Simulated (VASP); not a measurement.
# Hf2ZrS6 (P-3m1) in VASP: further runs

The runs below take Hf2ZrS6 through relaxation of cell and atoms, single point, with PBE.

Everything below comes from runs of VASP 6.6.1. Logs are shortened: lines on timing, memory, paths and dates and some standing lists are left out, and cuts for length are marked.

## Step 1: The cell of the first run

The structure is trigonal, space group P-3m1 (No. 164). The conventional cell has a = 3.577 Å, b = 3.577 Å, c = 17.854 Å, α = 90.00°, β = 90.00°, γ = 120.00°. Within 3.3 Å of Zr (site symmetry -3m) lie 6 S at 2.50 Å. Within 3.3 Å of Hf (site symmetry 3m) lie 6 S at 2.50 Å. S (site symmetry 3m) has 3 Hf at 2.50 Å within 3.3 Å. S (site symmetry 3m) has 3 Zr at 2.50 Å within 3.3 Å. Within 3.3 Å of S (site symmetry 3m) lie 3 Hf at 2.50 Å.

## Step 2: Relaxation of cell and atoms, PBE

INCAR

```
SYSTEM = Hf2ZrS6
ALGO     = Normal         ! electronic algorithm
EDIFF    = 1E-7           ! SCF threshold, eV
EDIFFG   = -0.04          ! ionic threshold
ENCUT    = 600            ! plane-wave cutoff, eV
GGA      = PE             ! functional
IBRION   = 2              ! ionic algorithm
ISIF     = 3              ! what is computed and relaxed
ISMEAR   = 0              ! smearing method
LASPH    = .TRUE.         ! aspherical terms in the spheres
LCHARG   = .FALSE.        ! write CHGCAR
LREAL    = .FALSE.        ! projectors in reciprocal space
LWAVE    = .FALSE.        ! write WAVECAR
NELM     = 60             ! most SCF steps
NSW      = 90             ! ionic steps
PREC     = Accurate       ! precision mode
SIGMA    = 0.1            ! smearing width, eV
```

KPOINTS

```
k-points
0
G
  6 6 1
  0 0 0
```

POSCAR

```
Hf2ZrS6
1.0
    3.5770468100      0.0000000000      0.0000000000
   -1.7885234100      3.0978134100      0.0000000000
    0.0000000000      0.0000000000     17.8541448300
Zr Hf S
1 2 6
Direct
    0.0000000000      0.0000000000      0.5000000000
    0.0000000000      0.0000000000      0.8333333300
    0.0000000000      0.0000000000      0.1666666700
    0.6666666700      0.3333333300      0.0879840300
    0.6666666700      0.3333333300      0.4213173600
    0.6666666700      0.3333333300      0.7546506900
    0.3333333300      0.6666666700      0.9120159700
    0.3333333300      0.6666666700      0.2453493100
    0.3333333300      0.6666666700      0.5786826400
```

Potentials or basis: VASP PAW PBE potentials, release 64 (Zr_sv, Hf_pv, S).

Run with:

```sh
> cat potpaw_PBE.64/Zr_sv/POTCAR potpaw_PBE.64/Hf_pv/POTCAR potpaw_PBE.64/S/POTCAR > POTCAR
> mpirun -np 1 vasp_std > vasp.out
```

OUTCAR:

```text
SYSTEM = Hf2ZrS6
   EDIFF = 1E-7
   EDIFFG = -0.04
   ENCUT = 600
   GGA = PE
   IBRION = 2
   ISIF = 3
   ISMEAR = 0
   LASPH = .TRUE.
   LREAL = .FALSE.
   NELM = 60
   NSW = 90
   PREC = Accurate

 ion  position               nearest neighbor table
   1  0.000  0.000  0.500-   5 2.50   9 2.50   5 2.50   9 2.50   5 2.50   9 2.50
   2  0.000  0.000  0.833-   7 2.50   6 2.50   7 2.50   6 2.50   7 2.50   6 2.50
   3  0.000  0.000  0.167-   4 2.50   8 2.50   4 2.50   8 2.50   4 2.50   8 2.50
   4  0.667  0.333  0.088-   3 2.50   3 2.50   3 2.50
   5  0.667  0.333  0.421-   1 2.50   1 2.50   1 2.50
   6  0.667  0.333  0.755-   2 2.50   2 2.50   2 2.50
   7  0.333  0.667  0.912-   2 2.50   2 2.50   2 2.50
   8  0.333  0.667  0.245-   3 2.50   3 2.50   3 2.50
   9  0.333  0.667  0.579-   1 2.50   1 2.50   1 2.50

  LATTYP: Found a hexagonal cell.
 ALAT       =     3.5770468100
 C/A-ratio  =     4.9913086908

  Lattice vectors:

 A1 = (   3.5770468100,   0.0000000000,   0.0000000000)
 A2 = (  -1.7885234100,   3.0978134100,   0.0000000000)
 A3 = (   0.0000000000,   0.0000000000,  17.8541448300)

Analysis of symmetry for initial positions (statically):
=====================================================================
 Subroutine PRICEL returns:
 Original cell was already a primitive cell.

 Routine SETGRP: Setting up the symmetry group for a
 hexagonal supercell.

 Subroutine GETGRP returns: Found 12 space group operations
 (whereof 12 operations were pure point group operations)
 out of a pool of 24 trial point group operations.

The static configuration has the point symmetry D_3d.

Analysis of symmetry for dynamics (positions and initial velocities):
=====================================================================
 Subroutine PRICEL returns:
 Original cell was already a primitive cell.

 Routine SETGRP: Setting up the symmetry group for a
 hexagonal supercell.

 Subroutine GETGRP returns: Found 12 space group operations
 (whereof 12 operations were pure point group operations)
 out of a pool of 24 trial point group operations.

The dynamic configuration has the point symmetry D_3d.

 Subroutine INISYM returns: Found 12 space group operations
 (whereof 12 operations are pure point group operations),
 and found     1 'primitive' translations

----------------------------------------------------------------------------------------

                                     Primitive cell

  volume of cell :     197.8422

  direct lattice vectors                    reciprocal lattice vectors
     3.577046810  0.000000000  0.000000000     0.279560222  0.161404170  0.000000000
    -1.788523410  3.097813410  0.000000000     0.000000000  0.322808339  0.000000000
     0.000000000  0.000000000 17.854144830     0.000000000  0.000000000  0.056009403

  length of vectors
     3.577046810  3.577046814 17.854144830     0.322808339  0.322808339  0.056009403

  position of ions in fractional coordinates (direct lattice)
     0.000000000  0.000000000  0.500000000
     0.000000000  0.000000000  0.833333330
     0.000000000  0.000000000  0.166666670
     0.666666670  0.333333330  0.087984030
     0.666666670  0.333333330  0.421317360
     0.666666670  0.333333330  0.754650690
     0.333333330  0.666666670  0.912015970
     0.333333330  0.666666670  0.245349310
     0.333333330  0.666666670  0.578682640

  ion indices of the primitive-cell ions
   primitive index   ion index
                 1           1
                 2           2
                 3           3
                 4           4
                 5           5
                 6           6
                 7           7
                 8           8
                 9           9

----------------------------------------------------------------------------------------

 KPOINTS: k-points

Automatic generation of k-mesh.
 Grid dimensions read from file:
 generate k-points for:    6    6    1

 Generating k-lattice:

  Cartesian coordinates                     Fractional coordinates (reciprocal lattice)
     0.046593370  0.026900695  0.000000000     0.166666667  0.000000000  0.000000000
     0.000000000  0.053801390  0.000000000     0.000000000  0.166666667  0.000000000
     0.000000000  0.000000000  0.056009403     0.000000000  0.000000000  1.000000000

  Length of vectors
     0.053801390  0.053801390  0.056009403

  Shift w.r.t. Gamma in fractional coordinates (k-lattice)
     0.000000000  0.000000000  0.000000000

 Subroutine IBZKPT returns following result:
 ===========================================

 Found      7 irreducible k-points:

 Following reciprocal coordinates:
            Coordinates               Weight
  0.000000  0.000000  0.000000      1.000000
  0.166667 -0.000000  0.000000      6.000000
  0.333333  0.000000  0.000000      6.000000
  0.500000  0.000000  0.000000      3.000000
  0.166667  0.166667  0.000000      6.000000
  0.333333  0.166667  0.000000     12.000000
  0.333333  0.333333  0.000000      2.000000
   k-points           NKPTS =      7   k-points in BZ     NKDIM =      7   number of bands    NBANDS=     40
   number of dos      NEDOS =    301   number of ions     NIONS =      9
   total plane-waves  NPLWV = 129600
   dimension x,y,z NGX =    30 NGY =   30 NGZ =  144
   dimension x,y,z NGXF=    60 NGYF=   60 NGZF=  288
   ions per type =               1   2   6
   NGX,Y,Z   is equivalent  to a cutoff of  13.94, 13.94, 13.41 a.u.
   NGXF,Y,Z  is equivalent  to a cutoff of  27.89, 27.89, 26.82 a.u.
 SYSTEM =  Hf2ZrS6
   PREC   = accura    normal or accurate (medium, high low for compatibility)
   ISTART =      0    job   : 0-new  1-cont  2-samecut
   ICHARG =      2    charge: 1-file 2-atom 10-const
   ISPIN  =      1    spin polarized calculation?
   LNONCOLLINEAR =      F non collinear calculations
   LSORBIT =      F    spin-orbit coupling
   LASPH  =      T    aspherical Exc in radial PAW
   ENCUT  =  600.0 eV  44.10 Ry    6.64 a.u.   7.14  7.14 35.66*2*pi/ulx,y,z
   NELM   =     60;   NELMIN=  2; NELMDL= -5     # of ELM steps
   EDIFF  = 0.1E-06   stopping-criterion for ELM
   LREAL  =      F    real-space projection
   EDIFFG = -.4E-01   stopping-criterion for IOM
   NSW    =     90    number of steps for IOM
   IBRION =      2    ionic relax: 0-MD 1-quasi-New 2-CG
   NFREE  =      1    steps in history (QN), initial steepest desc. (CG)
   ISIF   =      3    stress and relaxation
   ISYM   =      2    0-nonsym 1-usesym 2-fastsym
   POTIM  = 0.5000    time-step for ionic-motion
   TEBEG  =    0.0;   TEEND  =   0.0 temperature during run
   PSTRESS=    0.0 pullay stress
   NELECT =      68.0000    total number of electrons
   NUPDOWN=      -1.0000    fix difference up-down
   EMIN   =  10.00;   EMAX   =-10.00  energy-range for DOS
   EFERMI =   0.00;   METHOD = LEGACY
   ISMEAR =     0;   SIGMA  =   0.10  broadening in eV -4-tet -1-fermi 0-gaus
   EFERMI_NEDOS =   21; number of points for ismear=-14 and -15
   IALGO  =     38    algorithm
   IMIX   =      4    mixing-type and parameters
     AMIX     =   0.40;   BMIX     =  1.00
     AMIX_MAG =   1.60;   BMIX_MAG =  1.00
  volume/ion in A,a.u.               =      21.98       148.35
  Fermi-wavevector in a.u.,A,eV,Ry     =   1.146757  2.167057 17.892371  1.315052
  Thomas-Fermi vector in A             =   2.283440
   LORBIT       =      0    0 simple, 1 ext, 2 COOP (PROOUT), +10 PAW based schemes
   GGA     = PE    functional components
   LHFCALC =     F    Hartree Fock is set to
   AEXX    =    0.0000 exact exchange contribution
   IVDW    =     0    specifies the selected vdW correction
   LEPSILON=     F    determine dielectric tensor
   LRPA    =     F    only Hartree local field effects (RPA)
 conjugate gradient relaxation of ions
 non-spin polarized calculation
 Gauss-broadening in eV      SIGMA  =   0.10
  energy-cutoff  :      600.00
  volume of cell :      197.84
 maximum number of plane-waves:      6681
 NGX is ok and might be reduce to    30

--------------------------------------- Ionic step        1  -------------------------------------------

 number of electron      68.0000000 magnetization

 Free energy of the ion-electron system (eV)
  ---------------------------------------------------
  ext. energy  EPLUGINS =         0.00000000
  ---------------------------------------------------
  free energy    TOTEN  =       -66.86548575 eV

  energy without entropy =      -66.86548575  energy(sigma->0) =      -66.86548575

------------------------ aborting loop because EDIFF is reached ----------------------------------------

  FORCE on cell =-STRESS in cart. coord.  units (eV):
  Direction    XX          YY          ZZ          XY          YZ          ZX
  --------------------------------------------------------------------------------------
  -------------------------------------------------------------------------------------
  Total       10.0253918     10.0253918      9.3090652     -0.0000000     -0.0000000      0.0000000
  in kB       81.1882169     81.1882170     75.3872187     -0.0000001     -0.0000000      0.0000000
  external PRESSURE =      79.2545509 kB  Pullay stress =       0.0000000 kB
[... 110 lines left out ...]
  FREE ENERGIE OF THE ION-ELECTRON SYSTEM (eV)
  ---------------------------------------------------
  free  energy   TOTEN  =       -67.2143563654 eV

  energy  without entropy=      -67.2143563654  energy(sigma->0) =      -67.21435637

 E-fermi :   3.6204     XC(G=0):  -9.3247

 val. band max:        3.1429870876   @ k =   0.0000   0.0000   0.0000
 cond. band min:       4.2164599344   @ k =   0.5000   0.0000   0.0000
 fundamental gap:      1.0734728468
 Fermi energy:         3.6203911662

 k-point     1 :       0.0000    0.0000    0.0000
  band No.  band energies     occupation
      1     -45.7709      2.00000
      2     -27.5744      2.00000
      3     -27.5744      2.00000
      4     -27.4604      2.00000
      5     -27.4604      2.00000
      6     -27.4604      2.00000
[... 290 lines left out ...]
     39       6.2337      0.00000
     40       6.6722      0.00000

[... ionic steps 4 to 17 ...]

--------------------------------------- Ionic step       18  -------------------------------------------

 number of electron      67.9999993 magnetization

------------------------ aborting loop because EDIFF is reached ----------------------------------------

  FORCE on cell =-STRESS in cart. coord.  units (eV):
  Direction    XX          YY          ZZ          XY          YZ          ZX
  --------------------------------------------------------------------------------------
  -------------------------------------------------------------------------------------
  Total        0.1065614      0.1065614     -0.1872085     -0.0000000     -0.0000000     -0.0000000
  in kB        0.7456661      0.7456661     -1.3099964     -0.0000000     -0.0000000     -0.0000000
  external PRESSURE =       0.0604453 kB  Pullay stress =       0.0000000 kB
[... 71 lines left out ...]
  energy  without entropy=      -67.2647200761  energy(sigma->0) =      -67.26472008

--------------------------------------- Ionic step       20  -------------------------------------------

 number of electron      67.9999995 magnetization

 Free energy of the ion-electron system (eV)
  ---------------------------------------------------
  ext. energy  EPLUGINS =         0.00000000
  ---------------------------------------------------
  free energy    TOTEN  =       -67.26620004 eV

  energy without entropy =      -67.26620004  energy(sigma->0) =      -67.26620004

 E-fermi :   2.8683     XC(G=0):  -8.8037

 val. band max:        2.3677411864   @ k =   0.0000   0.0000   0.0000
 cond. band min:       3.4865250262   @ k =   0.5000   0.0000   0.0000
 fundamental gap:      1.1187838398
 Fermi energy:         2.8682661838

 k-point     1 :       0.0000    0.0000    0.0000
  band No.  band energies     occupation
      1     -46.5153      2.00000
      2     -28.3429      2.00000
      3     -28.3429      2.00000
      4     -28.2313      2.00000
      5     -28.2313      2.00000
      6     -28.2313      2.00000
[... 326 lines left out ...]
  FREE ENERGIE OF THE ION-ELECTRON SYSTEM (eV)
  ---------------------------------------------------
  free  energy   TOTEN  =       -67.2662000364 eV

  energy  without entropy=      -67.2662000364  energy(sigma->0) =      -67.26620004

 reached required accuracy - stopping structural energy minimisation
```

Run time: 23 min. Hardware: 1 thread of Intel Xeon Platinum 8259CL at 2.50GHz (Skylake/Cascade Lake), shared host; peak memory 0.42 GiB.

Results:

- Free energy: -67.2662 eV
- Relaxed volume: 25.67 Å³/atom
- Relaxed cell: a = 3.661 Å, b = 3.661 Å, c = 19.899 Å, α = 90.00°, β = 90.00°, γ = 120.00°
- Space group after relaxing (to 0.1 Å): P-3m1 (No. 164)
- Energy gained by relaxing: 44.5 meV/atom
- Ionic steps: 20
- Pressure after relaxing: 0.0 GPa
- Largest force after relaxing: 0.029 eV/Å
- Band gap on the k mesh: 1.12 eV (least direct gap 1.68 eV)

Forces in eV/Å, atoms in the order of the input:
```
Zr   0.000  0.000  0.000
Hf   0.000  0.000  0.004
Hf   0.000  0.000 -0.004
S    0.000  0.000  0.026
S    0.000  0.000 -0.029
S    0.000  0.000  0.021
S    0.000  0.000 -0.026
S    0.000  0.000 -0.021
S    0.000  0.000  0.029
```

Step by step:
| step | energy change (eV) | largest force (eV/Å) | pressure (GPa) | volume (Å³) |
| --- | --- | --- | --- | --- |
| 1 | 0.0000 | 1.1131 | 7.93 | 197.84 |
| 2 | 0.2970 | 1.3332 | -7.89 | 230.64 |
| 3 | -0.3489 | 0.2060 | -0.04 | 210.87 |
| 4 | -0.3491 | 0.1850 | 0.11 | 210.57 |
| 5 | -0.3490 | 0.1670 | 0.25 | 210.31 |
| 6 | -0.3544 | 0.1179 | 0.23 | 210.93 |
| 7 | -0.3612 | 0.1623 | 0.19 | 212.78 |
| 8 | -0.3663 | 0.1817 | -0.05 | 214.15 |
| 9 | -0.3740 | 0.2378 | -0.72 | 218.28 |
| 10 | -0.3761 | 0.2215 | -0.65 | 218.47 |
| 11 | -0.3816 | 0.1724 | -0.44 | 219.04 |
| 12 | -0.3890 | 0.0715 | -0.02 | 220.18 |
| 13 | -0.3896 | 0.1425 | 0.85 | 222.41 |
| 14 | -0.3917 | 0.0462 | 0.45 | 221.40 |
| 15 | -0.3937 | 0.0537 | 0.37 | 222.72 |
| 16 | -0.3962 | 0.0690 | 0.21 | 225.21 |
| 17 | -0.3974 | 0.1165 | -0.06 | 230.19 |
| 18 | -0.3976 | 0.1014 | 0.01 | 228.96 |
| 19 | -0.3992 | 0.0709 | -0.01 | 229.76 |
| 20 | -0.4007 | 0.0286 | -0.03 | 231.03 |

Final structure:
```xyz
9
Lattice="3.6615 0.0000 0.0000 -1.8307 3.1709 0.0000 0.0000 0.0000 19.8987" Properties=species:S:1:pos:R:3 pbc="T T T"
Zr    0.0000    0.0000    9.9494
Hf    3.6615    0.0000   16.5811
Hf    0.0000    0.0000    3.3176
S     1.8307    1.0570    1.8800
S     1.8307    1.0570    8.4930
S     1.8307    1.0570   15.1440
S     0.0000    2.1140   18.0187
S     0.0000    2.1140    4.7547
S     0.0000    2.1140   11.4057
```

Caveat: the volume moved by over 15 % at a fixed basis, so the end points are rough; spin-orbit coupling is left out, which moves the levels of the heavy elements; this functional lacks dispersion, which binds layers or chains, so the pressure and a relaxed spacing across them are unreliable.

## Step 3: Single point, PBE

This run uses another cell than the first one, of 26.36 Å³/atom.

INCAR

```
ALGO = Normal
EDIFF = 1E-6
ENCUT = 520
GGA = PE
ISIF = 2
ISMEAR = 0
LASPH = True
LCHARG = False
LREAL = False
LWAVE = False
NBANDS = 44
NELM = 60
PREC = Accurate
SIGMA = 0.02
```

KPOINTS

```
k-points
0
Gamma
  12 12 2
```

POSCAR

```
Hf2ZrS6
1.0
    3.6626727076      0.0000000000      0.0000000000
   -1.8313363538      3.1719676105      0.0000000000
    0.0000000000      0.0000000000     20.4211908368
Zr Hf S
1 2 6
Direct
    0.0000000000      0.0000000000      0.5000000000
    0.0000000000      0.0000000000      0.8328729404
    0.0000000000      0.0000000000      0.1671270596
    0.6666666667      0.3333333333      0.0965333079
    0.6666666667      0.3333333333      0.4285711946
    0.6666666667      0.3333333333      0.7622795202
    0.3333333333      0.6666666667      0.9034666921
    0.3333333333      0.6666666667      0.2377204798
    0.3333333333      0.6666666667      0.5714288054
```

Potentials or basis: VASP PAW PBE potentials, release 64 (Zr_sv, Hf_pv, S).

Run with:

```sh
> cat potpaw_PBE.64/Zr_sv/POTCAR potpaw_PBE.64/Hf_pv/POTCAR potpaw_PBE.64/S/POTCAR > POTCAR
> mpirun -np 1 vasp_std > vasp.out
```

Wall time 7.7 min (1 thread of Intel Xeon Platinum 8259CL at 2.50GHz (Skylake/Cascade Lake), shared host); peak memory 0.57 GiB.

The run converged. Its results:

```
Free energy            : -67.3014 eV
Pressure               : -0.3 GPa
Largest force          : 0.066 eV/Å
Band gap on the k mesh : 1.12 eV (least direct gap 1.69 eV)
```

Forces on the atoms (eV/Å):
```
Zr   0.000  0.000  0.000
Hf   0.000  0.000  0.000
Hf   0.000  0.000  0.000
S    0.000  0.000  0.066
S    0.000  0.000 -0.010
S    0.000  0.000  0.066
S    0.000  0.000 -0.066
S    0.000  0.000 -0.066
S    0.000  0.000  0.010
```

Stress tensor (GPa, compression positive):
```
-0.37  0.00  0.00
 0.00 -0.37  0.00
 0.00  0.00 -0.27
```

Levels at points of the mesh, in eV from the valence-band top:
| k point | band 31 | band 32 | band 33 | band 34 | band 35 | band 36 | band 37 | band 38 |
| --- | --- | --- | --- | --- | --- | --- | --- | --- |
| (0.00, 0.00, 0.00) | -0.02 | -0.02 | 0.00 | 0.00 | 1.69 | 1.69 | 2.07 | 2.07 |
| (0.50, 0.00, 0.00) | -1.11 | -1.08 | -1.05 | -0.92 | 1.12 | 1.31 | 1.36 | 3.41 |
| (0.00, 0.00, 0.50) | -0.02 | -0.02 | 0.00 | 0.00 | 1.69 | 1.69 | 2.07 | 2.07 |
| (0.50, 0.00, 0.50) | -1.07 | -1.06 | -1.05 | -0.92 | 1.12 | 1.32 | 1.35 | 3.41 |

Caveat: spin-orbit coupling is left out, which moves the levels of the heavy elements; this functional lacks dispersion, which binds layers or chains, so the pressure and a relaxed spacing across them are unreliable. A k mesh can miss the band edges.
